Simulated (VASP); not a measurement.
**CdSe: single point with PBEsol**

Crystal: CdSe.

```
Cd Se
1.0
     3.97661    0.00000    0.00000
    -1.98830    3.44384    0.00000
     0.00000    0.00000    7.50470
Cd Se
2 2
Direct
  0.33333 0.66667 0.01598
  0.66667 0.33333 0.51598
  0.33333 0.66667 0.36002
  0.66667 0.33333 0.86002
```

```json
{
  "Program": "VASP 6.6.1",
  "Task": "single point",
  "Functional": "PBEsol",
  "Potentials or basis": "VASP PAW PBE potentials, release 64 (Cd, Se)",
  "Cutoff": "400 eV",
  "k mesh": "6 × 6 × 4",
  "Occupations": "fermi-dirac, width 0.05 eV",
  "Spin": "no spin polarisation"
}
```

| Quantity | Value |
| --- | --- |
| Pressure | 4.7 GPa |
| Largest force | 0.016 eV/Å |
| Band gap on the k mesh | 0.04 eV |

Forces on the atoms (eV/Å):
```
Cd   0.000  0.000  0.016
Cd   0.000  0.000  0.016
Se   0.000  0.000 -0.016
Se   0.000  0.000 -0.016
```

Stress tensor (GPa, compression positive):
```
6.91 0.00 0.00
0.00 6.91 0.00
0.00 0.00 0.16
```

Levels at points of the mesh, in eV from the valence-band top:
```tsv
k point	band 15	band 16	band 17	band 18	band 19	band 20	band 21	band 22
(0.00, 0.00, 0.00)	-0.72	-0.72	0.00	0.00	0.04	3.03	5.06	6.26
(0.50, 0.00, 0.00)	-3.55	-2.25	-1.95	-0.84	2.63	3.52	3.62	4.92
(0.00, 0.00, 0.50)	-0.38	-0.38	-0.38	-0.38	2.51	2.51	5.27	5.27
(0.50, 0.00, 0.50)	-2.37	-2.37	-1.44	-1.44	2.04	2.04	4.66	4.66
```

Run time: 32 s on 1 thread of Intel Xeon 8481C (shared host), peak memory 0.2 GiB.

Caveat: the stress differs along the axes, from 0 to 7 GPa; the smearing spreads over this small gap; semilocal functionals underestimate gaps, and a narrow one can read as zero; the PAW data sets were made with another functional, which shifts forces and pressure a little.
